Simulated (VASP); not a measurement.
# Ba2ZnP2 in VASP: a series of runs, part 2 of 3

VASP 6.6.1. Earlier steps stand in the parts before.

### 3 Single point, PBE

This run uses another cell than the first one, of 29.25 Å³/atom, 1.004 times its volume.

Contents of INCAR:

```
PREC = Accurate
ENCUT = 520
EDIFF = 1E-6
ISMEAR = 0
SIGMA = 0.2
LREAL = False
LASPH = True
NELM = 60
ALGO = Normal
ISIF = 2
LWAVE = False
LCHARG = True
GGA = PE
LELF = True
LVHAR = True
NBANDS = 53
```

Contents of KPOINTS:

```
regular mesh
0
Gamma
  3 3 2
```

Contents of POSCAR:

```
Ba2ZnP2
1.0
    6.7409225162      0.0000000000      0.0000000000
    0.0000000000      6.7409225162      0.0000000000
    0.0000000000      0.0000000000      6.4361138154
Ba Zn P
4 2 4
Direct
    0.7812904791      0.7812904791      0.5000000000
    0.2187095209      0.2187095209      0.5000000000
    0.7812904791      0.2187095209      0.0000000000
    0.2187095209      0.7812904791      0.0000000000
    0.5000000000      0.5000000000      0.7500000000
    0.5000000000      0.5000000000      0.2500000000
    0.2943586971      0.2943586971      0.0000000000
    0.7056413029      0.7056413029      0.0000000000
    0.2943586971      0.7056413029      0.5000000000
    0.7056413029      0.2943586971      0.5000000000
```

Potentials or basis: VASP PAW PBE potentials, release 64 (Ba_sv, Zn, P).

Launch:

```console
cat potpaw_PBE.64/Ba_sv/POTCAR potpaw_PBE.64/Zn/POTCAR potpaw_PBE.64/P/POTCAR > POTCAR
mpirun -np 1 vasp_std > vasp.out
```

OUTCAR:

```text
PREC = Accurate
   ENCUT = 520
   EDIFF = 1E-6
   ISMEAR = 0
   LREAL = False
   LASPH = True
   NELM = 60
   ISIF = 2
   GGA = PE

 ion  position               nearest neighbor table
   1  0.781  0.781  0.500-   5 3.13   6 3.13   8 3.30   8 3.30  10 3.32   9 3.32   9 3.50  10 3.50
                             2 4.17   3 4.36   3 4.36   4 4.36   4 4.36
   2  0.219  0.219  0.500-   5 3.13   6 3.13   7 3.30   7 3.30  10 3.32   9 3.32   9 3.50  10 3.50
                             1 4.17   4 4.36   4 4.36   3 4.36   3 4.36
   3  0.781  0.219  0.000-   5 3.13   6 3.13  10 3.30  10 3.30   7 3.32   8 3.32   7 3.50   8 3.50
                             4 4.17   1 4.36   2 4.36   1 4.36   2 4.36
   4  0.219  0.781  0.000-   5 3.13   6 3.13   9 3.30   9 3.30   7 3.32   8 3.32   7 3.50   8 3.50
                             3 4.17   1 4.36   2 4.36   1 4.36   2 4.36
   5  0.500  0.500  0.750-   7 2.54   8 2.54   9 2.54  10 2.54   1 3.13   2 3.13   3 3.13   4 3.13
[... 7 lines left out ...]
   9  0.294  0.706  0.500-   5 2.54   6 2.54   4 3.30   4 3.30   1 3.32   2 3.32   2 3.50   1 3.50

  10  0.706  0.294  0.500-   5 2.54   6 2.54   3 3.30   3 3.30   1 3.32   2 3.32   2 3.50   1 3.50

  LATTYP: Found a simple tetragonal cell.
 ALAT       =     6.7409225162
 C/A-ratio  =     0.9547823462

  Lattice vectors:

 A1 = (   6.7409225162,   0.0000000000,   0.0000000000)
 A2 = (   0.0000000000,   6.7409225162,   0.0000000000)
 A3 = (   0.0000000000,   0.0000000000,   6.4361138154)

Analysis of symmetry for initial positions (statically):
=====================================================================
 Subroutine PRICEL returns:
 Original cell was already a primitive cell.

 Routine SETGRP: Setting up the symmetry group for a
 simple tetragonal supercell.

 Subroutine GETGRP returns: Found 16 space group operations
 (whereof  8 operations were pure point group operations)
 out of a pool of 16 trial point group operations.

The static configuration has the point symmetry D_2h.
 The point group associated with its full space group is D_4h.

Analysis of symmetry for dynamics (positions and initial velocities):
=====================================================================
 Subroutine PRICEL returns:
 Original cell was already a primitive cell.

 Routine SETGRP: Setting up the symmetry group for a
 simple tetragonal supercell.

 Subroutine GETGRP returns: Found 16 space group operations
 (whereof  8 operations were pure point group operations)
 out of a pool of 16 trial point group operations.

The dynamic configuration has the point symmetry D_2h.
 The point group associated with its full space group is D_4h.

 Subroutine INISYM returns: Found 16 space group operations
 (whereof  8 operations are pure point group operations),
 and found     1 'primitive' translations

----------------------------------------------------------------------------------------

                                     Primitive cell

  volume of cell :     292.4572

  direct lattice vectors                    reciprocal lattice vectors
     6.740922516  0.000000000  0.000000000     0.148347648  0.000000000  0.000000000
     0.000000000  6.740922516  0.000000000     0.000000000  0.148347648  0.000000000
[... 64 lines left out ...]
   k-points           NKPTS =      6   k-points in BZ     NKDIM =      6   number of bands    NBANDS=     53
   number of dos      NEDOS =    301   number of ions     NIONS =     10
   total plane-waves  NPLWV = 120000
   dimension x,y,z NGX =    50 NGY =   50 NGZ =   48
   dimension x,y,z NGXF=   100 NGYF=  100 NGZF=   96
   ions per type =               4   2   4
   NGX,Y,Z   is equivalent  to a cutoff of  12.33, 12.33, 12.40 a.u.
   NGXF,Y,Z  is equivalent  to a cutoff of  24.66, 24.66, 24.80 a.u.
 SYSTEM =  unknown system
   PREC   = accura    normal or accurate (medium, high low for compatibility)
   ISTART =      0    job   : 0-new  1-cont  2-samecut
   ICHARG =      2    charge: 1-file 2-atom 10-const
   ISPIN  =      1    spin polarized calculation?
   LNONCOLLINEAR =      F non collinear calculations
   LSORBIT =      F    spin-orbit coupling
   LASPH  =      T    aspherical Exc in radial PAW
   ENCUT  =  520.0 eV  38.22 Ry    6.18 a.u.  12.53 12.53 11.97*2*pi/ulx,y,z
   NELM   =     60;   NELMIN=  2; NELMDL= -5     # of ELM steps
   EDIFF  = 0.1E-05   stopping-criterion for ELM
   LREAL  =      F    real-space projection
   EDIFFG = 0.1E-04   stopping-criterion for IOM
   NSW    =      0    number of steps for IOM
   IBRION =     -1    ionic relax: 0-MD 1-quasi-New 2-CG
   NFREE  =      0    steps in history (QN), initial steepest desc. (CG)
   ISIF   =      2    stress and relaxation
   ISYM   =      2    0-nonsym 1-usesym 2-fastsym
   POTIM  = 0.5000    time-step for ionic-motion
   TEBEG  =    0.0;   TEEND  =   0.0 temperature during run
   PSTRESS=    0.0 pullay stress
   NELECT =      84.0000    total number of electrons
   NUPDOWN=      -1.0000    fix difference up-down
   EMIN   =  10.00;   EMAX   =-10.00  energy-range for DOS
   EFERMI =   0.00;   METHOD = LEGACY
   ISMEAR =     0;   SIGMA  =   0.20  broadening in eV -4-tet -1-fermi 0-gaus
   EFERMI_NEDOS =   21; number of points for ismear=-14 and -15
   IALGO  =     38    algorithm
   IMIX   =      4    mixing-type and parameters
     AMIX     =   0.40;   BMIX     =  1.00
     AMIX_MAG =   1.60;   BMIX_MAG =  1.00
  volume/ion in A,a.u.               =      29.25       197.36
  Fermi-wavevector in a.u.,A,eV,Ry     =   1.080141  2.041171 15.873980  1.166705
  Thomas-Fermi vector in A             =   2.216124
   LORBIT       =      0    0 simple, 1 ext, 2 COOP (PROOUT), +10 PAW based schemes
   GGA     = PE    functional components
   LHFCALC =     F    Hartree Fock is set to
   AEXX    =    0.0000 exact exchange contribution
   IVDW    =     0    specifies the selected vdW correction
   LEPSILON=     F    determine dielectric tensor
   LRPA    =     F    only Hartree local field effects (RPA)
 non-spin polarized calculation
 Gauss-broadening in eV      SIGMA  =   0.20
  energy-cutoff  :      520.00
  volume of cell :      292.46
 maximum number of plane-waves:      7904
 NGX is ok and might be reduce to    50
   NGX = 25   NGY = 25   NGZ = 23

 number of electron      84.0000051 magnetization

 Free energy of the ion-electron system (eV)
  ---------------------------------------------------
  ext. energy  EPLUGINS =         0.00000000
  ---------------------------------------------------
  free energy    TOTEN  =       -39.75397487 eV

  energy without entropy =      -39.75174659  energy(sigma->0) =      -39.75286073

 E-fermi :   3.2542     XC(G=0):  -8.9838

 val. band max:        2.8665351295   @ k =   0.3333   0.0000   0.0000
 cond. band min:       3.6019923478   @ k =   0.0000   0.0000   0.5000
 fundamental gap:      0.7354572183
 Fermi energy:         3.2542429721

 k-point     1 :       0.0000    0.0000    0.0000
  band No.  band energies     occupation
      1     -24.7660      2.00000
      2     -24.7163      2.00000
      3     -24.7163      2.00000
      4     -24.7162      2.00000
      5     -10.5440      2.00000
      6     -10.3114      2.00000
[... 325 lines left out ...]
     52       6.7585      0.00000
     53       7.1675      0.00000

------------------------ aborting loop because EDIFF is reached ----------------------------------------

  FORCE on cell =-STRESS in cart. coord.  units (eV):
  Direction    XX          YY          ZZ          XY          YZ          ZX
  --------------------------------------------------------------------------------------
  -------------------------------------------------------------------------------------
  Total        0.7225180      0.7225180      0.4927016      0.0000000      0.0000000      0.0000000
  in kB        3.9581920      3.9581920      2.6991822      0.0000000      0.0000000      0.0000000
  external PRESSURE =       3.5385220 kB  Pullay stress =       0.0000000 kB

 VOLUME and BASIS-vectors are now :
 -----------------------------------------------------------------------------
  energy-cutoff  :      520.00
  volume of cell :      292.46
      direct lattice vectors                 reciprocal lattice vectors
     6.740922516  0.000000000  0.000000000     0.148347648  0.000000000  0.000000000
     0.000000000  6.740922516  0.000000000     0.000000000  0.148347648  0.000000000
     0.000000000  0.000000000  6.436113815     0.000000000  0.000000000  0.155373262

 POSITION                                       TOTAL-FORCE (eV/Angst)
 -----------------------------------------------------------------------------------
      5.26662      5.26662      3.21806         0.115299      0.115299      0.000000
      1.47430      1.47430      3.21806        -0.115299     -0.115299     -0.000000
      5.26662      1.47430      0.00000         0.115299     -0.115299     -0.000000
      1.47430      5.26662      0.00000        -0.115299      0.115299      0.000000
      3.37046      3.37046      4.82709         0.000000     -0.000000      0.000000
      3.37046      3.37046      1.60903         0.000000     -0.000000      0.000000
      1.98425      1.98425      0.00000         0.019855      0.019855      0.000000
      4.75667      4.75667      0.00000        -0.019855     -0.019855     -0.000000
      1.98425      4.75667      3.21806         0.019855     -0.019855     -0.000000
      4.75667      1.98425      3.21806        -0.019855      0.019855     -0.000000
 -----------------------------------------------------------------------------------
    total drift:                                0.000000     -0.000000     -0.000000

  FREE ENERGIE OF THE ION-ELECTRON SYSTEM (eV)
  ---------------------------------------------------
  free  energy   TOTEN  =       -39.7539748683 eV

  energy  without entropy=      -39.7517465857  energy(sigma->0) =      -39.75286073
```

It took 78 s on 1 thread of AMD EPYC 9R14 (Zen 4), shared host; peak memory 0.35 GiB.

What came out:

| Property | Result |
| --- | --- |
| Free energy | -39.7540 eV |
| Pressure | 0.4 GPa |
| Largest force | 0.163 eV/Å |
| Band gap on the k mesh | 0.74 eV, indirect (least direct gap 0.76 eV) |

Forces on the atoms (eV/Å):
```
Ba   0.115  0.115  0.000
Ba  -0.115 -0.115  0.000
Ba   0.115 -0.115  0.000
Ba  -0.115  0.115  0.000
Zn   0.000  0.000  0.000
Zn   0.000  0.000  0.000
P    0.020  0.020  0.000
P   -0.020 -0.020  0.000
P    0.020 -0.020  0.000
P   -0.020  0.020  0.000
```

Stress tensor (GPa, compression positive):
```
0.40 0.00 0.00
0.00 0.40 0.00
0.00 0.00 0.27
```

Levels at points of the mesh, in eV from the valence-band top:
```csv
k point,band 39,band 40,band 41,band 42,band 43,band 44,band 45,band 46
"(0.00, 0.00, 0.00)",-0.16,-0.02,-0.02,-0.02,0.74,0.81,0.96,2.16
"(0.00, 0.00, 0.50)",-0.86,-0.86,-0.41,-0.41,0.74,0.74,1.92,1.92
```

Caveat: the k points lie up to 0.49 Å⁻¹ apart; spin-orbit coupling is left out, which moves the levels of the heavy elements.

### 4 Single point, PBE

This run uses another cell than the first one, of 28.91 Å³/atom, 0.993 times its volume.

Contents of INCAR:

```
SYSTEM = Ba2ZnP2
PREC     = Accurate       ! precision mode
ENCUT    = 520            ! plane-wave cutoff, eV
EDIFF    = 1E-6           ! SCF threshold, eV
ISMEAR   = 0              ! smearing method
SIGMA    = 0.1            ! smearing width, eV
LREAL    = .False.        ! projectors in reciprocal space
LASPH    = .True.         ! aspherical terms in the spheres
NELM     = 80             ! most SCF steps
ALGO     = Normal         ! electronic algorithm
ISIF     = 2              ! what is computed and relaxed
LWAVE    = .False.        ! write WAVECAR
LCHARG   = .False.        ! write CHGCAR
GGA      = PE             ! functional
NBANDS   = 53             ! bands
```

Contents of KPOINTS:

```
regular mesh
0
Gamma
  2 2 2
  0 0 0
```

Contents of POSCAR:

```
Ba2ZnP2
1.0
    0.0031556481     -0.0008222116      6.3989549357
    6.7225606012      0.0036944603      0.0037526097
    0.0037030008      6.7214298137     -0.0013692694
Ba Zn P
4 2 4
Direct
    0.5002072050      0.7858866304      0.7835340672
    0.4999180875      0.2133057810      0.2174952874
   -0.0001230592      0.7829406726      0.2129600340
    0.0000285344      0.2168184619      0.7863666939
    0.7499686548      0.5002003928      0.4996477254
    0.2499969401      0.5002623809      0.5001711007
    0.0001307956      0.2957157563      0.2944160484
   -0.0001261395      0.7046706601      0.7051794840
    0.5003000109      0.2943723986      0.7047351048
    0.4996989704      0.7058268654      0.2954944543
```

Launch:

```console
cat potpaw_PBE.64/Ba_sv/POTCAR potpaw_PBE.64/Zn/POTCAR potpaw_PBE.64/P/POTCAR > POTCAR
mpirun -np 1 vasp_std > vasp.out
```

Run time: 89 s. Hardware: 1 thread of AMD EPYC 9R14 (Zen 4), shared host; peak memory 0.36 GiB.

The run converged. Its results:

| Property | Result |
| --- | --- |
| Free energy | -39.6461 eV |
| Pressure | 0.6 GPa |
| Largest force | 0.082 eV/Å |
| Band gap on the k mesh | 0.69 eV, indirect (least direct gap 0.75 eV) |

Forces on the atoms (eV/Å):
```
Ba   0.059  0.057 -0.003
Ba  -0.055 -0.061 -0.001
Ba   0.060 -0.052  0.002
Ba  -0.059  0.055  0.001
Zn  -0.001  0.003  0.000
Zn  -0.003 -0.001  0.001
P   -0.016 -0.012  0.001
P    0.014  0.016 -0.001
P   -0.010  0.015 -0.001
P    0.011 -0.020  0.000
```

Levels at points of the mesh, in eV from the valence-band top:
| k point | band 38 | band 39 | band 40 | band 41 | band 42 | band 43 | band 44 | band 45 | band 46 | band 47 |
| --- | --- | --- | --- | --- | --- | --- | --- | --- | --- | --- |
| (0.00, 0.00, 0.00) | -1.09 | -0.14 | -0.04 | -0.03 | 0.00 | 0.75 | 0.83 | 0.93 | 2.19 | 2.23 |
| (0.50, 0.00, 0.00) | -0.89 | -0.86 | -0.86 | -0.43 | -0.43 | 0.69 | 0.69 | 1.92 | 1.93 | 3.02 |
| (0.00, 0.50, 0.00) | -1.29 | -1.02 | -0.60 | -0.02 | 0.00 | 0.87 | 1.17 | 1.33 | 2.20 | 2.73 |
| (0.50, 0.50, 0.00) | -1.24 | -1.21 | -1.20 | -0.61 | -0.61 | 1.82 | 1.84 | 2.09 | 2.13 | 2.42 |
| (0.00, 0.00, 0.50) | -1.29 | -1.02 | -0.60 | -0.02 | 0.00 | 0.86 | 1.17 | 1.33 | 2.20 | 2.73 |
| (0.50, 0.00, 0.50) | -1.24 | -1.21 | -1.21 | -0.61 | -0.60 | 1.81 | 1.85 | 2.10 | 2.13 | 2.42 |
| (0.00, 0.50, 0.50) | -1.25 | -1.24 | -1.16 | -0.66 | -0.09 | 1.43 | 2.40 | 2.47 | 2.48 | 2.88 |
| (0.50, 0.50, 0.50) | -1.53 | -1.07 | -1.07 | -1.05 | -1.04 | 1.63 | 1.63 | 2.37 | 2.37 | 3.01 |

Caveat: the k points lie up to 0.49 Å⁻¹ apart; spin-orbit coupling is left out, which moves the levels of the heavy elements. A k mesh can miss the band edges.

(Continued in part 3 of 3.)
